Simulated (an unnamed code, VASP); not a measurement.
**SiO2: VASP beside the unnamed code**

```
Si O
1.0
    -4.44358    4.44358    4.44358
     4.44358   -4.44358    4.44358
     4.44358    4.44358   -4.44358
Si O
6 12
Direct
  0.50000 0.75000 0.25000
  0.75000 0.50000 0.25000
  0.25000 0.75000 0.50000
  0.25000 0.50000 0.75000
  0.50000 0.25000 0.75000
  0.75000 0.25000 0.50000
  0.67880 0.38635 0.00000
  0.29245 0.61365 0.61365
  0.67880 0.00000 0.38635
  0.38635 0.67880 0.00000
  0.00000 0.67880 0.38635
  0.61365 0.29245 0.61365
  0.61365 0.61365 0.29245
  0.00000 0.38635 0.67880
  0.38635 0.00000 0.67880
  0.32120 0.32120 0.70755
  0.70755 0.32120 0.32120
  0.32120 0.70755 0.32120
```

Change from the starting cell: volume scaled by 0.99, ions relaxed.

Alike in both runs: task relaxation of the atoms; functional PBE; k mesh 4 × 4 × 4; occupations fermi-dirac, width 0.02 eV; no spin polarisation.

|  | VASP | unnamed code |
| --- | --- | --- |
| version | VASP 6.6.1 | unnamed code |
| potentials or method | VASP PAW PBE potentials, release 64 (Si, O) | plane-wave PAW, scalar-relativistic |
| plane-wave cutoff (eV) | 520 | 420 |
| valence electrons in the cell | 96 | 96 |

```csv
,VASP,unnamed code,unnamed code less VASP
"gap on the k mesh at the Fermi level, each at its own relaxed structure (eV)",5.64,5.65,+0.008
```

The unnamed code's warnings: stress scf threshold loose.

How long it took:

|  | VASP | unnamed code |
| --- | --- | --- |
| wall time | not given | 20 s |
| run on | 4 cores (one MPI rank each) | 1 thread |
| processor | AMD EPYC 9755 | AMD EPYC 9R14 (Zen 4) |
| launch command | `mpirun -np 4 vasp_std > vasp.out` | `dft run input.yaml --threads 1 --pin off --max-ram 3072MiB --backend cpu --events-out ev --progress --plain --runs-dir out` |

Each time is that of a single run on a host shared with other jobs, which can slow it. The unnamed code's time covers its whole relaxation, of 3 steps. The unnamed code was a development build.
